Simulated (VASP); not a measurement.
# Al2O3: single point with LDA

Al2O3:

```
Al O
1.0
     2.84647   -0.00560   -0.00091
    -1.42807    2.47061    0.00079
    -0.00294    0.00125    9.25321
Al O
2 3
Direct
  0.01772 0.02311 0.14739
  0.00177 0.99536 0.85195
  0.34911 0.68778 0.21814
  0.66882 0.34163 0.99949
  0.33411 0.66252 0.78121
```

| Item | Value |
| --- | --- |
| Program | VASP 6.6.1 |
| Task | single point |
| Functional | LDA |
| Potentials or basis | VASP PAW LDA potentials, release 64 (Al, O) |
| Cutoff | 520 eV |
| k mesh | 3 × 3 × 1 |
| Occupations | gaussian, width 0.01 eV |
| Spin | no spin polarisation |

The pressure is 0.7 GPa, the largest force is 0.100 eV/Å and the band gap on the k mesh is 5.08 eV, indirect (least direct gap 5.36 eV).

Forces in eV/Å, atoms in the order of the input:
```
Al   0.009 -0.019 -0.029
Al   0.006 -0.014  0.011
O   -0.021  0.020  0.085
O    0.024 -0.010  0.029
O   -0.018  0.022 -0.096
```

Stress tensor (GPa, compression positive):
```
 0.68 -0.14 -0.01
-0.14  0.72 -0.02
-0.01 -0.02  0.59
```

Levels at points of the mesh, in eV from the valence-band top:
| k point | band 8 | band 9 | band 10 | band 11 | band 12 | band 13 | band 14 | band 15 | band 16 | band 17 |
| --- | --- | --- | --- | --- | --- | --- | --- | --- | --- | --- |
| (0.00, 0.00, 0.00) | -1.32 | -1.29 | -0.64 | -0.59 | -0.27 | 5.08 | 7.50 | 8.10 | 9.28 | 13.05 |

It took 5 s on 1 thread of Intel(R) Xeon(R) 6975P-C (Granite Rapids) (shared host), peak memory 0.15 GiB.

Caveat: the k points lie up to 0.85 Å⁻¹ apart. A k mesh can miss the band edges.
